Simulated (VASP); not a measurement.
Crystal: GaO5.

```
Ga O
1.0
     4.17064    0.00000    0.00000
    -2.08532    3.61188    0.00000
     0.00000    0.00000    4.24682
Ga O
1 5
Direct
  0.00000 0.00000 0.50000
  0.33333 0.66667 0.58385
  0.66667 0.33333 0.41615
  0.50000 0.00000 0.00000
  0.00000 0.50000 0.00000
  0.50000 0.50000 0.00000
```

The cell was generated, and may not be a known phase.

- Program: VASP 6.6.1
- Task: relaxation of cell and atoms
- Functional: PBE
- Potentials or basis: VASP PAW PBE potentials, release 64 (Ga_d, O)
- Cutoff: 600 eV
- k mesh: 6 × 6 × 4
- Occupations: gaussian, width 0.1 eV
- Spin: collinear spin, ferromagnetic start
- Starting moments: [0.0, 1.0, 1.0, 1.0, 1.0, 1.0] μB

At the start: pressure -7.2 GPa; volume 10.66 Å³/atom.

How do energy, volume and symmetry change on relaxing?

Over 18 steps the energy falls by 487.8 meV/atom and the volume is 10.17 Å³/atom (-4.6 %); space group P-3m1 (No. 164, to 0.1 Å) before and after; moment 0.00 μB per cell.

The path:
```tsv
step	energy change (eV)	largest force (eV/Å)	pressure (GPa)	volume (Å³)
1	0.0000	0.2316	-7.17	63.97
2	-0.9745	0.7115	0.05	59.49
3	0.3143	1.5912	79.03	45.51
4	-0.9784	0.4335	5.93	55.86
5	-1.3315	0.4142	28.65	50.71
6	-1.5672	0.1440	31.42	50.86
7	-1.6318	0.8270	36.57	50.95
8	-2.1112	0.8348	25.49	53.49
9	-2.7246	0.7023	1.62	61.15
10	-2.7297	0.6830	-0.31	61.96
11	-2.7422	0.6700	-0.43	61.94
12	-2.7782	0.6169	-0.81	61.91
13	-2.8393	0.4157	-1.57	61.84
14	-2.8804	0.1406	-2.74	61.71
15	-2.8974	0.1552	-1.70	61.31
16	-2.9133	0.2186	0.71	60.44
17	-2.9198	0.1663	0.39	60.61
18	-2.9268	0.0387	-0.41	61.04
```

Final structure:
```
Ga O
1.0
     3.48572    0.00000    0.00000
    -1.74286    3.01872    0.00000
     0.00000    0.00000    5.80125
Ga O
1 5
Direct
  0.00000 0.00000 0.50000
  0.33333 0.66667 0.61638
  0.66667 0.33333 0.38362
  0.50000 0.00000 0.00000
  0.00000 0.50000 0.00000
  0.50000 0.50000 0.00000
```

Caveat: the k points lie up to 0.35 Å⁻¹ apart in the final cell; a cell axis changed by over 15 % at a fixed basis, so the end point is rough.

Time and hardware: the PBE cell relaxation behind this (6 atoms in its input) took 53 min (wall time) on one MPI rank of virtual AMD Turin. Launch command: `mpirun -np 1 vasp_std > vasp.out`. The host was shared with other jobs, which can slow a run.
